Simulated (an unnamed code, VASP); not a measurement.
# One calculation of SnO, two programs

```
CELL_PARAMETERS angstrom
3.39915 0.00000 0.00000
0.00000 5.74877 0.00000
0.00000 0.00000 4.27753
ATOMIC_POSITIONS crystal
Sn 0.00000 0.23191 0.51314
Sn 0.50000 0.76809 0.01314
O 0.00000 0.89125 0.73686
O 0.50000 0.10875 0.23686
```

Alike in both runs: task single point; functional LDA; k mesh 6 × 4 × 6; no spin polarisation.

|  | VASP | unnamed code |
| --- | --- | --- |
| version | VASP 6.6.1 | unnamed code |
| potentials or method | VASP PAW LDA potentials, release 64 (Sn_d, O), cutoff 520 eV | plane waves, PAW |
| occupations | gaussian, width 0.01 eV | fixed |
| valence electrons in the cell | 40 | 40 |

```tsv
	VASP	unnamed code	unnamed code less VASP
pressure (GPa)	-7.6	-7.8	-0.23
traceless stress, the component that is largest in VASP (GPa)	-1.23	-1.26	-0.032
```

LDA's correlation is that of Perdew and Zunger in VASP and of Perdew and Wang (1992) in the unnamed code.

Run times:

|  | VASP | unnamed code |
| --- | --- | --- |
| wall time | not given | 11 s |
| run on | 1 core | 1 thread |
| processor | Intel Xeon Platinum 8559C (Emerald Rapids) | Arm Neoverse V1 |
| launch command | `mpirun -np 1 vasp_std > vasp.out` | not recorded |

Each run was timed once on a shared host, so it is rough. A time includes anything else that the run computed. The unnamed code was a development build.
